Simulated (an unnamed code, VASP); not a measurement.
AlN in VASP and in the unnamed code

```
CELL_PARAMETERS angstrom
0.00000 2.15443 2.15443
2.15443 0.00000 2.15443
2.15443 2.15443 0.00000
ATOMIC_POSITIONS crystal
Al 0.00000 0.00000 0.00000
N 0.50000 0.50000 0.50000
```

Alike in both runs: task relaxation of cell and atoms; functional PBE; k mesh 16 × 16 × 16; occupations fermi-dirac, width 0.08 eV; no spin polarisation.

|  | VASP | unnamed code |
| --- | --- | --- |
| version | VASP 6.6.1 | unnamed code |
| potentials or method | VASP PAW PBE potentials, release 64 (Al, N) | PAW with the unnamed code's default frozen-core files, scalar-relativistic |
| plane-wave cutoff (eV) | 600 | 420 |
| valence electrons in the cell | 8 | 8 |

|  | VASP | unnamed code | unnamed code less VASP |
| --- | --- | --- | --- |
| relaxed volume (Å³/atom) | 8.42 | 8.43 | +0.016 |
| relaxed length of the cell vector where the two differ most in proportion (Å) | 2.877 | 2.878 | +0.0018 |

Noted on VASP's run: the volume moved by over 15 %.

Time and hardware:

|  | VASP | unnamed code |
| --- | --- | --- |
| wall time | not given | 7.2 s |
| run on | 1 core | 1 thread |
| processor | Intel Xeon 8259CL | Intel Xeon 6975P-C (Granite Rapids) |
| launch command | `mpirun -np 1 vasp_std > vasp.out` | `dft run input.yaml --threads 1 --pin off --max-ram 3584MiB --backend cpu --events-out ev --progress --plain --runs-dir out` |

Each run was timed once on a shared host, so it is rough. The unnamed code's time covers its whole relaxation, of 8 steps. The unnamed code was a development build. These times show the scale of the cost.
